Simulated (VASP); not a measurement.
# GeCl3 (Pm-3n) in VASP: a series of runs

GeCl3 is run at these levels: PBE; tasks: single point.

All numbers are computed with VASP 6.6.1; they aren't measurements. Logs are shortened: lines on timing, memory, paths and dates and some standing lists are left out, and cuts for length are marked.

## Step 1: The cell of the first run

The structure is cubic, space group Pm-3n (No. 223). Conventional cell: a = 5.495 Å, b = 5.495 Å, c = 5.495 Å, α = 90.00°, β = 90.00°, γ = 90.00°. Within 4.0 Å of Ge (site symmetry m-3) lie 12 Cl at 3.07 Å. Cl (site symmetry -4m2) has 10 Cl at 2.75 to 3.37 Å and 4 Ge at 3.07 Å within 3.6 Å.

The cell was generated, and may not be a known phase.

## Step 2: Single point, PBE

Contents of INCAR:

```
ALGO     = Normal         # electronic algorithm
EDIFF    = 1E-7           # SCF threshold, eV
ENCUT    = 520            # plane-wave cutoff, eV
GGA      = PE             # functional
ISIF     = 2              # what is computed and relaxed
ISMEAR   = 0              # smearing method
LASPH    = T              # aspherical terms in the spheres
LCHARG   = F              # write CHGCAR
LREAL    = F              # projectors in reciprocal space
LWAVE    = F              # write WAVECAR
NBANDS   = 45             # bands
NELM     = 100            # most SCF steps
PREC     = Accurate       # precision mode
SIGMA    = 0.1            # smearing width, eV
```

Contents of KPOINTS:

```
k-points
0
Gamma
  8 8 8
```

Contents of POSCAR:

```
GeCl3
1.0
    5.4952764242      0.0000000000      0.0000000000
    0.0000000000      5.4952764242      0.0000000000
    0.0000000000      0.0000000000      5.4952764242
Ge Cl
2 6
Direct
    0.0000000000      0.0000000000      0.0000000000
    0.5000000000      0.5000000000      0.5000000000
    0.2500000000      0.0000000000      0.5000000000
    0.5000000000      0.7500000000      0.0000000000
    0.7500000000      0.0000000000      0.5000000000
    0.5000000000      0.2500000000      0.0000000000
    0.0000000000      0.5000000000      0.7500000000
    0.0000000000      0.5000000000      0.2500000000
```

Potentials or basis: VASP PAW PBE potentials, release 64 (Ge_d, Cl).

On the command line:

```
> cat potpaw_PBE.64/Ge_d/POTCAR potpaw_PBE.64/Cl/POTCAR > POTCAR
> mpirun -np 1 vasp_std > vasp.out
```

OUTCAR:

```text
EDIFF = 1E-7
   ENCUT = 520
   GGA = PE
   ISIF = 2
   ISMEAR = 0
   LASPH = T
   LREAL = F
   NELM = 100
   PREC = Accurate

 ion  position               nearest neighbor table
   1  0.000  0.000  0.000-
   2  0.500  0.500  0.500-
   3  0.250  0.000  0.500-
   4  0.500  0.750  0.000-
   5  0.750  0.000  0.500-
   6  0.500  0.250  0.000-
   7  0.000  0.500  0.750-
   8  0.000  0.500  0.250-

  LATTYP: Found a simple cubic cell.
 ALAT       =     5.4952764242

  Lattice vectors:

 A1 = (   5.4952764242,   0.0000000000,   0.0000000000)
 A2 = (   0.0000000000,   5.4952764242,   0.0000000000)
 A3 = (   0.0000000000,   0.0000000000,   5.4952764242)

Analysis of symmetry for initial positions (statically):
=====================================================================
 Subroutine PRICEL returns:
 Original cell was already a primitive cell.

 Routine SETGRP: Setting up the symmetry group for a
 simple cubic supercell.

 Subroutine GETGRP returns: Found 48 space group operations
 (whereof 24 operations were pure point group operations)
 out of a pool of 48 trial point group operations.

The static configuration has the point symmetry T_h .
 The point group associated with its full space group is O_h .

Analysis of symmetry for dynamics (positions and initial velocities):
=====================================================================
 Subroutine PRICEL returns:
 Original cell was already a primitive cell.

 Routine SETGRP: Setting up the symmetry group for a
 simple cubic supercell.

 Subroutine GETGRP returns: Found 48 space group operations
 (whereof 24 operations were pure point group operations)
 out of a pool of 48 trial point group operations.

The dynamic configuration has the point symmetry T_h .
 The point group associated with its full space group is O_h .

 Subroutine INISYM returns: Found 48 space group operations
 (whereof 24 operations are pure point group operations),
 and found     1 'primitive' translations

----------------------------------------------------------------------------------------

                                     Primitive cell

  volume of cell :     165.9467

  direct lattice vectors                    reciprocal lattice vectors
     5.495276424  0.000000000  0.000000000     0.181974467  0.000000000  0.000000000
     0.000000000  5.495276424  0.000000000     0.000000000  0.181974467  0.000000000
     0.000000000  0.000000000  5.495276424     0.000000000  0.000000000  0.181974467

  length of vectors
     5.495276424  5.495276424  5.495276424     0.181974467  0.181974467  0.181974467

  position of ions in fractional coordinates (direct lattice)
     0.000000000  0.000000000  0.000000000
     0.500000000  0.500000000  0.500000000
     0.250000000  0.000000000  0.500000000
     0.500000000  0.750000000  0.000000000
     0.750000000  0.000000000  0.500000000
     0.500000000  0.250000000  0.000000000
     0.000000000  0.500000000  0.750000000
     0.000000000  0.500000000  0.250000000

  ion indices of the primitive-cell ions
   primitive index   ion index
                 1           1
                 2           2
                 3           3
                 4           4
                 5           5
                 6           6
                 7           7
                 8           8

----------------------------------------------------------------------------------------

 KPOINTS: k-points

Automatic generation of k-mesh.
 Grid dimensions read from file:
 generate k-points for:    8    8    8

 Generating k-lattice:

  Cartesian coordinates                     Fractional coordinates (reciprocal lattice)
     0.022746808  0.000000000  0.000000000     0.125000000  0.000000000  0.000000000
     0.000000000  0.022746808  0.000000000     0.000000000  0.125000000  0.000000000
     0.000000000  0.000000000  0.022746808     0.000000000  0.000000000  0.125000000

  Length of vectors
     0.022746808  0.022746808  0.022746808

  Shift w.r.t. Gamma in fractional coordinates (k-lattice)
     0.000000000  0.000000000  0.000000000

 Subroutine IBZKPT returns following result:
 ===========================================

 Found     35 irreducible k-points:

 Following reciprocal coordinates:
            Coordinates               Weight
  0.000000  0.000000  0.000000      1.000000
  0.125000  0.000000  0.000000      6.000000
  0.250000  0.000000  0.000000      6.000000
  0.375000  0.000000  0.000000      6.000000
  0.500000  0.000000  0.000000      3.000000
  0.125000  0.125000  0.000000     12.000000
[... 16 lines left out ...]
  0.375000  0.375000  0.125000     24.000000
  0.500000  0.375000  0.125000     24.000000
 [... further k-points ...]
   k-points           NKPTS =     35   k-points in BZ     NKDIM =     35   number of bands    NBANDS=     45
   number of dos      NEDOS =    301   number of ions     NIONS =      8
   total plane-waves  NPLWV =  74088
   dimension x,y,z NGX =    42 NGY =   42 NGZ =   42
   dimension x,y,z NGXF=    84 NGYF=   84 NGZF=   84
   ions per type =               2   6
   NGX,Y,Z   is equivalent  to a cutoff of  12.71, 12.71, 12.71 a.u.
   NGXF,Y,Z  is equivalent  to a cutoff of  25.41, 25.41, 25.41 a.u.
 SYSTEM =  unknown system
   PREC   = accura    normal or accurate (medium, high low for compatibility)
   ISTART =      0    job   : 0-new  1-cont  2-samecut
   ICHARG =      2    charge: 1-file 2-atom 10-const
   ISPIN  =      1    spin polarized calculation?
   LNONCOLLINEAR =      F non collinear calculations
   LSORBIT =      F    spin-orbit coupling
   LASPH  =      T    aspherical Exc in radial PAW
   ENCUT  =  520.0 eV  38.22 Ry    6.18 a.u.  10.22 10.22 10.22*2*pi/ulx,y,z
   NELM   =    100;   NELMIN=  2; NELMDL= -5     # of ELM steps
   EDIFF  = 0.1E-06   stopping-criterion for ELM
   LREAL  =      F    real-space projection
   EDIFFG = 0.1E-05   stopping-criterion for IOM
   NSW    =      0    number of steps for IOM
   IBRION =     -1    ionic relax: 0-MD 1-quasi-New 2-CG
   NFREE  =      0    steps in history (QN), initial steepest desc. (CG)
   ISIF   =      2    stress and relaxation
   ISYM   =      2    0-nonsym 1-usesym 2-fastsym
   POTIM  = 0.5000    time-step for ionic-motion
   TEBEG  =    0.0;   TEEND  =   0.0 temperature during run
   PSTRESS=    0.0 pullay stress
   NELECT =      70.0000    total number of electrons
   NUPDOWN=      -1.0000    fix difference up-down
   EMIN   =  10.00;   EMAX   =-10.00  energy-range for DOS
   EFERMI =   0.00;   METHOD = LEGACY
   ISMEAR =     0;   SIGMA  =   0.10  broadening in eV -4-tet -1-fermi 0-gaus
   EFERMI_NEDOS =   21; number of points for ismear=-14 and -15
   IALGO  =     38    algorithm
   IMIX   =      4    mixing-type and parameters
     AMIX     =   0.40;   BMIX     =  1.00
     AMIX_MAG =   1.60;   BMIX_MAG =  1.00
  volume/ion in A,a.u.               =      20.74       139.98
  Fermi-wavevector in a.u.,A,eV,Ry     =   1.227773  2.320154 20.509773  1.507426
  Thomas-Fermi vector in A             =   2.362723
   LORBIT       =      0    0 simple, 1 ext, 2 COOP (PROOUT), +10 PAW based schemes
   GGA     = PE    functional components
   LHFCALC =     F    Hartree Fock is set to
   AEXX    =    0.0000 exact exchange contribution
   IVDW    =     0    specifies the selected vdW correction
   LEPSILON=     F    determine dielectric tensor
   LRPA    =     F    only Hartree local field effects (RPA)
 non-spin polarized calculation
 Gauss-broadening in eV      SIGMA  =   0.10
  energy-cutoff  :      520.00
  volume of cell :      165.95
 maximum number of plane-waves:      4504
 NGX is ok and might be reduce to    42

 number of electron      70.0000031 magnetization

 Free energy of the ion-electron system (eV)
  ---------------------------------------------------
  ext. energy  EPLUGINS =         0.00000000
  ---------------------------------------------------
  free energy    TOTEN  =       -21.31465368 eV

  energy without entropy =      -21.28954683  energy(sigma->0) =      -21.30210026

 E-fermi :   3.9404     XC(G=0):  -9.8963

 val. band max:        3.3170508716   @ k =   0.2500   0.2500   0.0000
 cond. band min:       3.9546949365   @ k =   0.1250   0.1250   0.0000
 fundamental gap:      0.6376440650
 Fermi energy:         3.9404109549

 k-point     1 :       0.0000    0.0000    0.0000
  band No.  band energies     occupation
      1     -21.8785      2.00000
      2     -21.8785      2.00000
      3     -21.8781      2.00000
      4     -21.8781      2.00000
      5     -21.8781      2.00000
      6     -21.8777      2.00000
[... 37 lines left out ...]
     44      13.1274      0.00000
     45      13.1280      0.00000

 k-point     2 :       0.1250    0.0000    0.0000
  band No.  band energies     occupation
      1     -21.8785      2.00000
      2     -21.8785      2.00000
      3     -21.8781      2.00000
      4     -21.8781      2.00000
      5     -21.8781      2.00000
      6     -21.8777      2.00000
[... 37 lines left out ...]
     44      12.7139      0.00000
     45      13.3232      0.00000

 k-point     3 :       0.2500    0.0000    0.0000
  band No.  band energies     occupation
      1     -21.8784      2.00000
      2     -21.8783      2.00000
      3     -21.8781      2.00000
      4     -21.8781      2.00000
      5     -21.8780      2.00000
      6     -21.8778      2.00000
[... 997 lines left out ...]
     44      12.1850      0.00000
     45      12.3803      0.00000

 k-point    24 :       0.5000    0.3750    0.1250
  band No.  band energies     occupation
      1     -21.8784      2.00000
      2     -21.8782      2.00000
      3     -21.8782      2.00000
      4     -21.8782      2.00000
      5     -21.8778      2.00000
      6     -21.8778      2.00000
[... 37 lines left out ...]
     44      11.9920      0.00000
     45      12.2470      0.00000

 [... further k-points ...]

------------------------ aborting loop because EDIFF is reached ----------------------------------------

  FORCE on cell =-STRESS in cart. coord.  units (eV):
  Direction    XX          YY          ZZ          XY          YZ          ZX
  --------------------------------------------------------------------------------------
  -------------------------------------------------------------------------------------
  Total       -0.0705186     -0.0705186     -0.0705186     -0.0000000      0.0000000      0.0000000
  in kB       -0.6808411     -0.6808411     -0.6808411     -0.0000000      0.0000000      0.0000000
  external PRESSURE =      -0.6808411 kB  Pullay stress =       0.0000000 kB

 VOLUME and BASIS-vectors are now :
 -----------------------------------------------------------------------------
  energy-cutoff  :      520.00
  volume of cell :      165.95
      direct lattice vectors                 reciprocal lattice vectors
     5.495276424  0.000000000  0.000000000     0.181974467  0.000000000  0.000000000
     0.000000000  5.495276424  0.000000000     0.000000000  0.181974467  0.000000000
     0.000000000  0.000000000  5.495276424     0.000000000  0.000000000  0.181974467

 POSITION                                       TOTAL-FORCE (eV/Angst)
 -----------------------------------------------------------------------------------
      0.00000      0.00000      0.00000        -0.000000      0.000000     -0.000000
      2.74764      2.74764      2.74764        -0.000000      0.000000     -0.000000
      1.37382      0.00000      2.74764         0.000000     -0.000000     -0.000000
      2.74764      4.12146      0.00000        -0.000000     -0.000000      0.000000
      4.12146      0.00000      2.74764        -0.000000      0.000000      0.000000
      2.74764      1.37382      0.00000         0.000000      0.000000     -0.000000
      0.00000      2.74764      4.12146        -0.000000      0.000000     -0.000000
      0.00000      2.74764      1.37382        -0.000000     -0.000000      0.000000
 -----------------------------------------------------------------------------------
    total drift:                                0.000000     -0.000000     -0.000000

  FREE ENERGIE OF THE ION-ELECTRON SYSTEM (eV)
  ---------------------------------------------------
  free  energy   TOTEN  =       -21.3146536848 eV

  energy  without entropy=      -21.2895468272  energy(sigma->0) =      -21.30210026
```

Run time: 6.8 min. Hardware: 1 thread of Intel Xeon Platinum 8175M at 2.50GHz (Skylake/Cascade Lake), shared host; peak memory 0.37 GiB.

Results:

- Free energy: -21.3147 eV
- Pressure: -0.1 GPa
- Band gap on the k mesh: zero (bands 35 and 36 overlap by 2.45 eV)

## Step 3: Single point, PBE

Contents of INCAR:

```
SYSTEM = GeCl3
  PREC = Accurate
  ENCUT = 520
  EDIFF = 1E-6
  ISMEAR = 0
  SIGMA = 0.1
  LREAL = .FALSE.
  LASPH = .TRUE.
  NELM = 60
  ALGO = Normal
  ISIF = 2
  LWAVE = .FALSE.
  LCHARG = .FALSE.
  GGA = PE
  NBANDS = 45
```

Contents of KPOINTS:

```
Automatic mesh
0
G
  8 8 8
  0 0 0
```

POSCAR is that of step 2.

Potentials or basis: VASP PAW PBE potentials, release 64 (Ge_d, Cl).

On the command line:

```
> cat potpaw_PBE.64/Ge_d/POTCAR potpaw_PBE.64/Cl/POTCAR > POTCAR
> mpirun -np 1 vasp_std > vasp.out
```

Wall time 5.3 min (1 thread of Intel Xeon Platinum 8175M at 2.50GHz (Skylake/Cascade Lake), shared host); peak memory 0.37 GiB.

The run converged. Its results:

| Item | Value |
| --- | --- |
| Free energy | -21.3147 eV |
| Pressure | -0.1 GPa |
| Band gap on the k mesh | zero (bands 35 and 36 overlap by 2.45 eV) |

Levels at points of the mesh, in eV from the Fermi level:
```csv
k point,band 31,band 32,band 33,band 34,band 35,band 36,band 37,band 38,band 39,band 40
"(0.00, 0.00, 0.00)",-1.75,-1.75,-1.75,0.34,0.34,0.34,2.48,2.48,2.48,2.58
"(0.50, 0.00, 0.00)",-2.12,-2.12,-1.57,-1.57,0.39,0.39,1.70,1.70,2.92,2.92
"(0.50, 0.50, 0.00)",-1.69,-1.69,-1.53,-1.53,-1.37,0.42,1.33,1.79,1.95,2.61
"(0.50, 0.50, 0.50)",-2.12,-2.12,-2.06,-2.06,-2.06,-2.06,2.09,2.09,2.09,2.09
```

The gap in the log of VASP goes by the Fermi energy; the results here count the filled bands.